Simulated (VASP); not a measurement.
Crystal: SiSe4.

```
CELL_PARAMETERS angstrom
3.94829 -4.14598 0.00000
3.94829 4.14598 0.00000
0.00000 0.00000 3.54544
ATOMIC_POSITIONS crystal
Si 0.00000 0.00000 0.00000
Se 0.81060 0.18940 0.50000
Se 0.18940 0.81060 0.50000
Se 0.28520 0.28520 0.00000
Se 0.71480 0.71480 0.00000
```

The cell was generated, and may not be a known phase.

```yaml
Program: VASP 6.6.1
Task: relaxation of cell and atoms
Functional: PBE
Potentials_or_basis: VASP PAW PBE potentials, release 64 (Si, Se)
Cutoff: 600 eV
k_mesh: 4 × 4 × 6
Occupations: gaussian, width 0.1 eV
Spin: no spin polarisation
```

At the start: pressure 4.7 GPa; volume 23.21 Å³/atom.

Task: How do energy, volume and symmetry change on relaxing?

Result: Over 30 steps the energy falls by 110.2 meV/atom and the volume is 23.05 Å³/atom (-0.7 %); space group Cmmm (No. 65, to 0.1 Å) before and after.

Step by step:
```csv
step,energy change (eV),largest force (eV/Å),pressure (GPa),volume (Å³)
1,0.0000,1.7023,4.75,116.07
2,-0.2273,0.3212,-4.14,127.98
3,-0.2722,0.5588,-2.06,124.32
4,-0.3968,0.4167,-1.95,121.29
5,-0.4577,0.2601,-1.59,118.27
6,-0.4644,0.2425,-1.40,117.15
7,-0.4711,0.2951,-1.13,115.71
8,-0.4830,0.4739,-0.50,112.79
9,-0.4804,0.3843,-0.86,114.25
10,-0.4840,0.4334,-0.68,113.47
11,-0.5115,0.0524,0.80,110.57
12,-0.5134,0.1397,0.47,111.14
13,-0.5175,0.1301,-0.17,112.33
14,-0.5175,0.1292,-0.27,112.51
15,-0.5212,0.1083,-0.23,112.73
16,-0.5300,0.0431,-0.11,113.37
17,-0.5376,0.1216,0.22,114.63
18,-0.5418,0.1002,0.01,115.21
19,-0.5438,0.1236,-0.52,116.76
20,-0.5446,0.0680,-0.34,116.22
21,-0.5462,0.0650,-0.14,115.97
22,-0.5469,0.0694,0.06,115.71
23,-0.5469,0.0701,0.11,115.66
24,-0.5481,0.0355,0.06,115.74
25,-0.5485,0.0328,0.00,115.83
26,-0.5496,0.0197,-0.08,115.91
27,-0.5503,0.0088,-0.21,116.02
28,-0.5507,0.0602,0.12,115.33
29,-0.5508,0.0501,0.06,115.46
30,-0.5511,0.0269,0.05,115.25
```

Final structure:
```yaml
crystal:
  lattice:
    - [4.43430, -4.08220, 0.00000]
    - [4.43430, 4.08220, 0.00000]
    - [0.00000, 0.00000, 3.18347]
  atoms:
    - { symbol: Si, position: [0.00000, 0.00000, 0.00000] }
    - { symbol: Se, position: [0.77548, 0.22452, 0.50000] }
    - { symbol: Se, position: [0.22452, 0.77548, 0.50000] }
    - { symbol: Se, position: [0.26829, 0.26829, 0.00000] }
    - { symbol: Se, position: [0.73171, 0.73171, 0.00000] }
```

The PBE cell relaxation behind this (5 atoms in its input) took 14 min on one MPI rank of virtual AMD Turin. Command: `mpirun -np 1 vasp_std > vasp.out`. The host was shared, so the time is rough.
